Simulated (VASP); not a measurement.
**Se: single point with BLYP**

Crystal: Se.

```
Se
1.0
     5.49420    0.00000    0.00000
    -2.74710    4.75811    0.00000
     0.00000    0.00000    5.00134
Se
3
Direct
  0.17714 0.00000 0.33333
  0.00000 0.17714 0.66667
  0.82286 0.82286 0.00000
```

```
Program             : VASP 6.6.1
Task                : single point
Functional          : BLYP
Potentials or basis : VASP PAW PBE potentials, release 64 (Se)
Cutoff              : 520 eV
k mesh              : 6 × 6 × 6
Occupations         : fermi-dirac, width 0.05 eV
Spin                : no spin polarisation
```

```json
{
  "Pressure": "1.3 GPa",
  "Largest force": "0.491 eV/Å",
  "Band gap on the k mesh": "1.65 eV (least direct gap 1.76 eV)"
}
```

Forces in eV/Å, atoms in the order of the input:
```
Se   0.491  0.000  0.000
Se  -0.245  0.425  0.000
Se  -0.245 -0.425  0.000
```

Stress tensor (GPa, compression positive):
```
0.97 0.00 0.00
0.00 0.97 0.00
0.00 0.00 1.93
```

Levels at points of the mesh, in eV from the valence-band top:
| k point | band 7 | band 8 | band 9 | band 10 | band 11 | band 12 |
| --- | --- | --- | --- | --- | --- | --- |
| (0.00, 0.00, 0.00) | -1.65 | -1.65 | -0.11 | 2.70 | 2.70 | 3.19 |
| (0.50, 0.00, 0.00) | -1.83 | -1.67 | -0.27 | 2.67 | 2.92 | 3.71 |
| (0.00, 0.00, 0.50) | -0.57 | -0.57 | -0.35 | 1.83 | 2.24 | 2.24 |
| (0.50, 0.00, 0.50) | -0.51 | -0.36 | 0.00 | 1.76 | 2.75 | 3.19 |

It took 77 s on 1 thread of Intel Xeon 8481C, on a shared host, peak memory 0.27 GiB.

Caveat: the PAW data sets were made with another functional, which shifts forces and pressure a little; this functional lacks dispersion, which binds layers or chains, so the pressure and a relaxed spacing across them are unreliable. A k mesh can miss the band edges.
